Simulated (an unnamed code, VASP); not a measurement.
## SiC in VASP and in the unnamed code

```
Si C
1.0
     0.00000    2.22174    2.22174
     2.22174    0.00000    2.22174
     2.22174    2.22174    0.00000
Si C
1 1
Cartesian
  0.0000 0.0000 0.0000
  3.3326 3.3326 3.3326
```

Alike in both runs: task single point; functional b88 exchange, pbe correlation; k mesh 10 × 10 × 10; occupations fermi-dirac, width 0.05 eV; no spin polarisation.

|  | VASP | unnamed code |
| --- | --- | --- |
| version | VASP 6.6.1 | unnamed code |
| potentials or method | VASP PAW PBE potentials, release 64 (Si, C) | unnamed-code PAW |
| plane-wave cutoff (eV) | 600 | 420 |
| valence electrons in the cell | 8 | 8 |

The unnamed code gave:

```
gap on the k mesh at the Fermi level (eV) : 1.42
least direct gap on the mesh (eV)         : 4.49
pressure (GPa)                            : -8.3
```

Question: What did VASP give for the same quantities?

Answer: gap on the k mesh at the Fermi level (eV): 1.41; least direct gap on the mesh (eV): 4.48; pressure (GPa): -8.5.

VASP's potentials were made for PBE, not for b88 exchange, pbe correlation. The functional is the same, so the differences come from potentials, cutoffs and numerics.

How long it took:

|  | VASP | unnamed code |
| --- | --- | --- |
| wall time | not given | 0.56 s |
| run on | 1 core | 2 threads |
| processor | Intel Xeon Platinum 8259CL (Skylake/Cascade Lake) | AMD EPYC 7B13 (Zen 3) |
| launch command | `mpirun -np 1 vasp_std > vasp.out` | `dft run input.yaml --threads 2 --pin off --max-ram 5120MiB --backend cpu --events-out ev --progress --plain --runs-dir out` |

Each time is that of a single run on a host shared with other jobs, which can slow it. A run may also have computed things that aren't shown. The unnamed code was a development build.
